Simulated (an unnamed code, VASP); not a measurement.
**LaAgS2: VASP beside the unnamed code**

```
Ag S La
1.0
     4.26641    0.00000    0.00000
     0.00000    5.51128    0.00000
     0.00000    0.00000    7.71864
Ag S La
2 4 2
Direct
  0.00000 0.00000 0.85941
  0.50000 0.50000 0.14059
  0.00000 0.50000 0.90810
  0.50000 0.00000 0.09190
  0.00000 0.50000 0.41008
  0.50000 0.00000 0.58992
  0.00000 0.00000 0.32449
  0.50000 0.50000 0.67551
```

Alike in both runs: task single point; functional PBE; k mesh 6 × 4 × 4; no spin polarisation.

```csv
,VASP,unnamed code
version,VASP 6.6.1,unnamed code
potentials or method,"VASP PAW PBE potentials, release 64 (Ag, S, La)","plane waves, PAW"
plane-wave cutoff (eV),520,420
occupations,"gaussian, width 0.01 eV",fixed
valence electrons in the cell,68,84
```

The unnamed code gave:

```
gap on the k mesh at the Fermi level (eV) : 1.46
pressure (GPa)                            : 2.2
rms of the force components (eV/Å)        : 0.045
```

Problem. What did VASP give for the same quantities?

Solution. gap on the k mesh at the Fermi level (eV): 1.47; pressure (GPa): 2.1; rms of the force components (eV/Å): 0.042.

VASP's potentials hold 68 valence electrons a cell and the unnamed code's 84, so a difference there can come from the potentials and not from the codes.

Neither program's run includes spin-orbit coupling.

Time and hardware:

|  | VASP | unnamed code |
| --- | --- | --- |
| wall time | not given | 12 s |
| run on | 1 core | 2 threads |
| processor | AMD EPYC 9R45 (Zen 5) | Arm Neoverse V1 |
| launch command | `mpirun -np 1 vasp_std > vasp.out` | `dft run input.yaml --threads 2 --pin off --max-ram 3686MiB --backend cpu --events-out ev --progress --plain --runs-dir out` |

Each time is that of a single run on a host shared with other jobs, which can slow it. A run may also have computed things that aren't shown. The unnamed code was a development build.
